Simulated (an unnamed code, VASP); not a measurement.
## Re in VASP and in the unnamed code

```xyz
1
Lattice="0.0741 1.9750 1.9750 1.9750 0.0741 1.9750 2.0491 2.0491 0.0000" Properties=species:S:1:pos:R:3 pbc="T T T"
Re    0.0000    0.0000    0.0000
```

Change from the starting cell: strain +0.0750 x Voigt [0, 0, 0, 0, 0, 1], atoms carried along.

Alike in both runs: task single point; functional PBEsol; k mesh 20 × 20 × 20; occupations gaussian, width 0.15 eV; no spin polarisation.

|  | VASP | unnamed code |
| --- | --- | --- |
| version | VASP 6.6.1 | unnamed code |
| potentials or method | VASP PAW PBE potentials, release 64 (Re) | scalar-relativistic, plane waves, PAW |
| plane-wave cutoff (eV) | 520 | 420 |
| valence electrons in the cell | 7 | 15 |

VASP gave:

| Property | Result |
| --- | --- |
| gap on the k mesh at the Fermi level (eV) | none |
| pressure (GPa) | -17.0 |
| traceless stress, the component that is largest in VASP (GPa) | -14.66 |

What did the unnamed code give for the same quantities?

gap on the k mesh at the Fermi level (eV): none; pressure (GPa): -16.6; traceless stress, the component that is largest in VASP (GPa): -14.80.

VASP's potentials were made for PBE, not for PBEsol. A gap of «none» marks a metal or a gap that the smearing closes. VASP's potentials hold 7 valence electrons a cell and the unnamed code's 15, so a difference there can come from the potentials and not from the codes.

Neither program's run includes spin-orbit coupling.

How long it took:

|  | VASP | unnamed code |
| --- | --- | --- |
| wall time | not given | 20 s |
| run on | 1 core | 1 thread |
| processor | Intel Xeon 6975P-C (Granite Rapids) | Arm Neoverse V1 |
| launch command | `mpirun -np 1 vasp_std > vasp.out` | `dft run input.yaml --threads 1 --pin off --max-ram 2560MiB --backend cpu --events-out ev --progress --plain --runs-dir out` |

Each run was timed once on a shared host, so it is rough. A time includes anything else that the run computed. The unnamed code was a development build. These times show the scale of the cost.
